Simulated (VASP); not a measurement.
# ZrSb3 (Pm-3m) in VASP: relaxation of cell and atoms with PBE

Aim: the relaxation of cell and atoms of ZrSb3 with PBE.

All numbers are computed with VASP 6.6.1; they aren't measurements. Logs are shortened: lines on timing, memory, paths and dates and some standing lists are left out, and cuts for length are marked.

## (1) The cell of the first run

Symmetry: Pm-3m, No. 221, cubic system. Conventional cell: a = 4.604 Å, b = 4.604 Å, c = 4.604 Å, α = 90.00°, β = 90.00°, γ = 90.00°. Zr (site symmetry m-3m) has 12 Sb at 3.26 Å within 4.3 Å. Within 4.3 Å of Sb (site symmetry 4/mmm) lie 4 Zr at 3.26 Å and 8 Sb at 3.26 Å.

## (2) Relaxation of cell and atoms, PBE

INCAR

```
ALGO     = Normal         # electronic algorithm
EDIFF    = 1E-6           # SCF threshold, eV
EDIFFG   = -0.01          # ionic threshold
ENCUT    = 600            # plane-wave cutoff, eV
GGA      = PE             # functional
IBRION   = 2              # ionic algorithm
ISIF     = 3              # what is computed and relaxed
ISMEAR   = 0              # smearing method
LASPH    = T              # aspherical terms in the spheres
LCHARG   = F              # write CHGCAR
LREAL    = F              # projectors in reciprocal space
LWAVE    = F              # write WAVECAR
NELM     = 60             # most SCF steps
NSW      = 100            # ionic steps
PREC     = Accurate       # precision mode
SIGMA    = 0.1            # smearing width, eV
```

KPOINTS

```
k-points
0
Gamma
  10 10 10
```

POSCAR

```
ZrSb3
1.0
    4.6038668656      0.0000000000      0.0000000000
    0.0000000000      4.6038668656      0.0000000000
    0.0000000000      0.0000000000      4.6038668656
Zr Sb
1 3
Direct
    0.0000000000      0.0000000000      0.0000000000
    0.0000000000      0.5000000000      0.5000000000
    0.5000000000      0.0000000000      0.5000000000
    0.5000000000      0.5000000000      0.0000000000
```

Potentials or basis: VASP PAW PBE potentials, release 64 (Zr_sv, Sb).

Command:

```bash
cat potpaw_PBE.64/Zr_sv/POTCAR potpaw_PBE.64/Sb/POTCAR > POTCAR
mpirun -np 1 vasp_std > vasp.out
```

OUTCAR:

```text
EDIFF = 1E-6
   EDIFFG = -0.01
   ENCUT = 600
   GGA = PE
   IBRION = 2
   ISIF = 3
   ISMEAR = 0
   LASPH = T
   LREAL = F
   NELM = 60
   NSW = 100
   PREC = Accurate

 ion  position               nearest neighbor table
   1  0.000  0.000  0.000-   2 3.26   3 3.26   4 3.26   2 3.26   3 3.26   2 3.26   4 3.26   2 3.26
                             3 3.26   4 3.26   3 3.26   4 3.26
   2  0.000  0.500  0.500-   1 3.26   3 3.26   4 3.26   1 3.26   4 3.26   1 3.26   3 3.26   1 3.26
                             3 3.26   4 3.26   4 3.26   3 3.26
   3  0.500  0.000  0.500-   1 3.26   2 3.26   4 3.26   1 3.26   4 3.26   2 3.26   4 3.26   4 3.26
                             1 3.26   2 3.26   1 3.26   2 3.26
   4  0.500  0.500  0.000-   1 3.26   2 3.26   3 3.26   2 3.26   3 3.26   1 3.26   3 3.26   3 3.26
                             1 3.26   2 3.26   2 3.26   1 3.26

  LATTYP: Found a simple cubic cell.
 ALAT       =     4.6038668656

  Lattice vectors:

 A1 = (   4.6038668656,   0.0000000000,   0.0000000000)
 A2 = (   0.0000000000,   4.6038668656,   0.0000000000)
 A3 = (   0.0000000000,   0.0000000000,   4.6038668656)

Analysis of symmetry for initial positions (statically):
=====================================================================
 Subroutine PRICEL returns:
 Original cell was already a primitive cell.

 Routine SETGRP: Setting up the symmetry group for a
 simple cubic supercell.

 Subroutine GETGRP returns: Found 48 space group operations
 (whereof 48 operations were pure point group operations)
 out of a pool of 48 trial point group operations.

The static configuration has the point symmetry O_h .

Analysis of symmetry for dynamics (positions and initial velocities):
=====================================================================
 Subroutine PRICEL returns:
 Original cell was already a primitive cell.

 Routine SETGRP: Setting up the symmetry group for a
 simple cubic supercell.

 Subroutine GETGRP returns: Found 48 space group operations
 (whereof 48 operations were pure point group operations)
 out of a pool of 48 trial point group operations.

The dynamic configuration has the point symmetry O_h .

 Subroutine INISYM returns: Found 48 space group operations
 (whereof 48 operations are pure point group operations),
 and found     1 'primitive' translations

----------------------------------------------------------------------------------------

                                     Primitive cell

  volume of cell :      97.5817

  direct lattice vectors                    reciprocal lattice vectors
     4.603866866  0.000000000  0.000000000     0.217208714  0.000000000  0.000000000
     0.000000000  4.603866866  0.000000000     0.000000000  0.217208714  0.000000000
     0.000000000  0.000000000  4.603866866     0.000000000  0.000000000  0.217208714

  length of vectors
     4.603866866  4.603866866  4.603866866     0.217208714  0.217208714  0.217208714

  position of ions in fractional coordinates (direct lattice)
     0.000000000  0.000000000  0.000000000
     0.000000000  0.500000000  0.500000000
     0.500000000  0.000000000  0.500000000
     0.500000000  0.500000000  0.000000000

  ion indices of the primitive-cell ions
   primitive index   ion index
                 1           1
                 2           2
                 3           3
                 4           4

----------------------------------------------------------------------------------------

 KPOINTS: k-points

Automatic generation of k-mesh.
 Grid dimensions read from file:
 generate k-points for:   10   10   10

 Generating k-lattice:

  Cartesian coordinates                     Fractional coordinates (reciprocal lattice)
     0.021720871  0.000000000  0.000000000     0.100000000  0.000000000  0.000000000
     0.000000000  0.021720871  0.000000000     0.000000000  0.100000000  0.000000000
     0.000000000  0.000000000  0.021720871     0.000000000  0.000000000  0.100000000

  Length of vectors
     0.021720871  0.021720871  0.021720871

  Shift w.r.t. Gamma in fractional coordinates (k-lattice)
     0.000000000  0.000000000  0.000000000

 Subroutine IBZKPT returns following result:
 ===========================================

 Found     56 irreducible k-points:

 Following reciprocal coordinates:
            Coordinates               Weight
  0.000000  0.000000  0.000000      1.000000
  0.100000  0.000000  0.000000      6.000000
  0.200000  0.000000  0.000000      6.000000
  0.300000  0.000000  0.000000      6.000000
  0.400000  0.000000  0.000000      6.000000
  0.500000  0.000000  0.000000      3.000000
[... 16 lines left out ...]
  0.200000  0.100000  0.100000     24.000000
  0.300000  0.100000  0.100000     24.000000
 [... further k-points ...]
   k-points           NKPTS =     56   k-points in BZ     NKDIM =     56   number of bands    NBANDS=     17
   number of dos      NEDOS =    301   number of ions     NIONS =      4
   total plane-waves  NPLWV =  64000
   dimension x,y,z NGX =    40 NGY =   40 NGZ =   40
   dimension x,y,z NGXF=    80 NGYF=   80 NGZF=   80
   ions per type =               1   3
   NGX,Y,Z   is equivalent  to a cutoff of  14.44, 14.44, 14.44 a.u.
   NGXF,Y,Z  is equivalent  to a cutoff of  28.89, 28.89, 28.89 a.u.
 SYSTEM =  unknown system
   PREC   = accura    normal or accurate (medium, high low for compatibility)
   ISTART =      0    job   : 0-new  1-cont  2-samecut
   ICHARG =      2    charge: 1-file 2-atom 10-const
   ISPIN  =      1    spin polarized calculation?
   LNONCOLLINEAR =      F non collinear calculations
   LSORBIT =      F    spin-orbit coupling
   LASPH  =      T    aspherical Exc in radial PAW
   ENCUT  =  600.0 eV  44.10 Ry    6.64 a.u.   9.20  9.20  9.20*2*pi/ulx,y,z
   NELM   =     60;   NELMIN=  2; NELMDL= -5     # of ELM steps
   EDIFF  = 0.1E-05   stopping-criterion for ELM
   LREAL  =      F    real-space projection
   EDIFFG = -.1E-01   stopping-criterion for IOM
   NSW    =    100    number of steps for IOM
   IBRION =      2    ionic relax: 0-MD 1-quasi-New 2-CG
   NFREE  =      1    steps in history (QN), initial steepest desc. (CG)
   ISIF   =      3    stress and relaxation
   ISYM   =      2    0-nonsym 1-usesym 2-fastsym
   POTIM  = 0.5000    time-step for ionic-motion
   TEBEG  =    0.0;   TEEND  =   0.0 temperature during run
   PSTRESS=    0.0 pullay stress
   NELECT =      27.0000    total number of electrons
   NUPDOWN=      -1.0000    fix difference up-down
   EMIN   =  10.00;   EMAX   =-10.00  energy-range for DOS
   EFERMI =   0.00;   METHOD = LEGACY
   ISMEAR =     0;   SIGMA  =   0.10  broadening in eV -4-tet -1-fermi 0-gaus
   EFERMI_NEDOS =   21; number of points for ismear=-14 and -15
   IALGO  =     38    algorithm
   IMIX   =      4    mixing-type and parameters
     AMIX     =   0.40;   BMIX     =  1.00
     AMIX_MAG =   1.60;   BMIX_MAG =  1.00
  volume/ion in A,a.u.               =      24.40       164.63
  Fermi-wavevector in a.u.,A,eV,Ry     =   1.066776  2.015915 15.483587  1.138012
  Thomas-Fermi vector in A             =   2.202371
   LORBIT       =      0    0 simple, 1 ext, 2 COOP (PROOUT), +10 PAW based schemes
   GGA     = PE    functional components
   LHFCALC =     F    Hartree Fock is set to
   AEXX    =    0.0000 exact exchange contribution
   IVDW    =     0    specifies the selected vdW correction
   LEPSILON=     F    determine dielectric tensor
   LRPA    =     F    only Hartree local field effects (RPA)
 conjugate gradient relaxation of ions
 non-spin polarized calculation
 Gauss-broadening in eV      SIGMA  =   0.10
  energy-cutoff  :      600.00
  volume of cell :       97.58
 maximum number of plane-waves:      3282
 NGX is ok and might be reduce to    40

--------------------------------------- Ionic step        1  -------------------------------------------

 number of electron      26.9999999 magnetization

 Free energy of the ion-electron system (eV)
  ---------------------------------------------------
  ext. energy  EPLUGINS =         0.00000000
  ---------------------------------------------------
  free energy    TOTEN  =       -20.71296044 eV

  energy without entropy =      -20.69804204  energy(sigma->0) =      -20.70550124

------------------------ aborting loop because EDIFF is reached ----------------------------------------

  FORCE on cell =-STRESS in cart. coord.  units (eV):
  Direction    XX          YY          ZZ          XY          YZ          ZX
  --------------------------------------------------------------------------------------
  -------------------------------------------------------------------------------------
  Total        1.9284743      1.9284743      1.9284743     -0.0000000      0.0000000     -0.0000000
  in kB       31.6632999     31.6632999     31.6632999     -0.0000000      0.0000000     -0.0000000
  external PRESSURE =      31.6632999 kB  Pullay stress =       0.0000000 kB
[... 61 lines left out ...]
  energy  without entropy=      -20.7180529030  energy(sigma->0) =      -20.72507562

--------------------------------------- Ionic step        3  -------------------------------------------

 number of electron      26.9999999 magnetization

 Free energy of the ion-electron system (eV)
  ---------------------------------------------------
  ext. energy  EPLUGINS =         0.00000000
  ---------------------------------------------------
  free energy    TOTEN  =       -20.75092147 eV

  energy without entropy =      -20.73640438  energy(sigma->0) =      -20.74366292

 E-fermi :   9.3528     XC(G=0): -10.5221

 val. band max:        9.3515236610   @ k =   0.5000   0.2000   0.0000
 cond. band min:       9.3567913401   @ k =   0.5000   0.5000   0.2000
 fundamental gap:      0.0052676791
 Fermi energy:         9.3527705017

 k-point     1 :       0.0000    0.0000    0.0000
  band No.  band energies     occupation
      1     -40.7960      2.00000
      2     -18.7921      2.00000
      3     -18.7921      2.00000
      4     -18.7921      2.00000
      5      -3.3946      2.00000
      6       1.6055      2.00000
[... 9 lines left out ...]
     16       9.5299      0.01225
     17       9.5767      0.00154
[... 443 lines left out ...]
      1     -40.7958      2.00000
      2     -18.7996      2.00000
      3     -18.7918      2.00000
      4     -18.7918      2.00000
      5      -2.6848      2.00000
      6      -0.0162      2.00000
[... 9 lines left out ...]
     16      10.0782      0.00000
     17      10.6784      0.00000

 [... further k-points ...]

------------------------ aborting loop because EDIFF is reached ----------------------------------------

  FORCE on cell =-STRESS in cart. coord.  units (eV):
  Direction    XX          YY          ZZ          XY          YZ          ZX
  --------------------------------------------------------------------------------------
  -------------------------------------------------------------------------------------
  Total        0.0008378      0.0008378      0.0008378      0.0000000      0.0000000     -0.0000000
  in kB        0.0132155      0.0132155      0.0132155      0.0000000      0.0000000     -0.0000000
  external PRESSURE =       0.0132155 kB  Pullay stress =       0.0000000 kB
[... 19 lines left out ...]
  FREE ENERGIE OF THE ION-ELECTRON SYSTEM (eV)
  ---------------------------------------------------
  free  energy   TOTEN  =       -20.7509214694 eV

  energy  without entropy=      -20.7364043757  energy(sigma->0) =      -20.74366292

 reached required accuracy - stopping structural energy minimisation
```

Run time: 1.7 min. Hardware: 1 thread of Intel Xeon 6975P-C (Granite Rapids), shared host; peak memory 0.33 GiB.

What came out:

```
Free energy                           : -20.7509 eV
Relaxed volume                        : 25.39 Å³/atom
Relaxed cell                          : a = 4.666 Å, b = 4.666 Å, c = 4.666 Å, α = 90.00°, β = 90.00°, γ = 90.00°
Space group after relaxing (to 0.1 Å) : Pm-3m (No. 221)
Energy gained by relaxing             : 9.5 meV/atom
Ionic steps                           : 3
Pressure after relaxing               : 0.0 GPa
Band gap on the k mesh                : zero (an odd number of electrons rules out a gap without spin polarisation)
```

The path:
```tsv
step	energy change (eV)	largest force (eV/Å)	pressure (GPa)	volume (Å³)
1	0.0000	0.0000	3.17	97.58
2	-0.0191	0.0000	-1.96	104.55
3	-0.0380	0.0000	0.00	101.57
```

Final structure:
```xyz
4
Lattice="4.6658 0.0000 0.0000 0.0000 4.6658 0.0000 0.0000 0.0000 4.6658" Properties=species:S:1:pos:R:3 pbc="T T T"
Zr    0.0000    0.0000    0.0000
Sb    0.0000    2.3329    2.3329
Sb    2.3329    0.0000    2.3329
Sb    2.3329    2.3329    0.0000
```

Caveat: spin-orbit coupling is left out, which moves the levels of the heavy elements; an odd number of electrons without spin polarisation forces a metal; a magnetic or distorted state may lie lower.
